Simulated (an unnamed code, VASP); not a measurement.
# Ga2Te2S in VASP and in the unnamed code

```
Ga Te S
1.0
     4.79451    0.00000    0.00000
    -2.39726    4.15217    0.00000
     0.00000    0.00000    7.95831
Ga Te S
2 2 1
Direct
  0.66667 0.33333 0.37174
  0.33333 0.66667 0.62826
  0.33333 0.66667 0.25784
  0.66667 0.33333 0.74216
  0.00000 0.00000 0.00000
```

Change from the starting cell: species swapped into the SrMg2Sb2 type (P-3m1, No. 164).

Alike in both runs: task relaxation of cell and atoms; functional PBE; k mesh 6 × 6 × 2; occupations gaussian, width 0.1 eV; no spin polarisation.

|  | VASP | unnamed code |
| --- | --- | --- |
| version | VASP 6.6.1 | unnamed code |
| potentials or method | VASP PAW PBE potentials, release 64 (Ga_d, Te, S), cutoff 600 eV | scalar-relativistic, plane waves, PAW |
| valence electrons in the cell | 44 | 64 |

VASP gave:

| Quantity | Value |
| --- | --- |
| gap on the k mesh at the Fermi level, each at its own relaxed structure (eV) | none |
| relaxed volume (Å³/atom) | 26.43 |
| relaxed cell length with the largest relative difference (Å) | 6.955 |

**Question.** Estimate the unnamed code's values.

**Answer.** gap on the k mesh at the Fermi level, each at its own relaxed structure (eV): none; relaxed volume (Å³/atom): 26.47; relaxed cell length with the largest relative difference (Å): 6.965.

A gap of «none» marks a metal or a gap that the smearing closes. VASP's potentials hold 44 valence electrons a cell and the unnamed code's 64, so a difference there can come from the potentials and not from the codes.

The k mesh is coarse, so the values compare programs but aren't converged. Spin-orbit coupling is off throughout. Noted on VASP's run: the volume moved by over 15 %.

Time and hardware:

- unnamed code: 86 s of wall time on 1 thread of an Intel Xeon at 2.5 GHz (Skylake/Cascade Lake), started by `dft run input.yaml --threads 1 --pin off --max-ram 2560MiB --backend cpu --events-out ev --progress --plain --runs-dir out`.

Each time is that of a single run on a shared host, so it is rough. The unnamed code's time covers its whole relaxation, of 7 steps. The unnamed code was a development build. These times show the scale of the cost.
